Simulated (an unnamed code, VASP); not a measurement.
## Two plane-wave programs on PtICl

```
CELL_PARAMETERS angstrom
4.04498 0.00000 0.00000
-2.02249 3.50305 0.00000
0.00000 0.00000 6.48195
ATOMIC_POSITIONS crystal
Pt 0.33333 0.66667 0.79182
I 0.00000 0.00000 0.98018
Cl 0.33333 0.66667 0.43584
```

Alike in both runs: functional PBE; k mesh 4 × 4 × 2; occupations gaussian, width 0.15 eV; no spin polarisation.

The unnamed code relaxed the structure, and its values are those at the end. VASP's run is a single point on that final structure, the one shown.

|  | VASP | unnamed code |
| --- | --- | --- |
| version | VASP 6.6.1 | unnamed code |
| potentials or method | VASP PAW PBE potentials, release 64 (Pt, I, Cl), cutoff 520 eV | scalar-relativistic, plane waves, PAW |
| valence electrons in the cell | 24 | 42 |

|  | VASP | unnamed code | unnamed code less VASP |
| --- | --- | --- | --- |
| gap on the k mesh at the Fermi level (eV) | none | none | - |
| pressure (GPa) | -0.1 | 0.0 | +0.17 |
| rms of the force components (eV/Å) | 0.016 | 0.005 | -0.0113 |

A gap of «none» marks a metal or a gap that the smearing closes. VASP's potentials hold 24 valence electrons a cell and the unnamed code's 42, so a difference there can come from the potentials and not from the codes.

The k mesh is coarse, so the values compare programs but aren't converged. Spin-orbit coupling is off throughout.

How long it took:

|  | unnamed code | VASP |
| --- | --- | --- |
| wall time | 38 s | not given |
| run on | 1 thread | 1 core |
| processor | Intel Xeon at 2.7 GHz | Intel Xeon 8259CL |
| launch command | `dft run input.yaml --threads 1 --pin off --max-ram 2560MiB --backend cpu --events-out ev --progress --plain --runs-dir out` | `mpirun -np 1 vasp_std > vasp.out` |

Each run was timed once on a host shared with other jobs, which can slow it. The unnamed code's time covers its whole relaxation, of 9 steps. The unnamed code was a development build. These times show the scale of the cost.
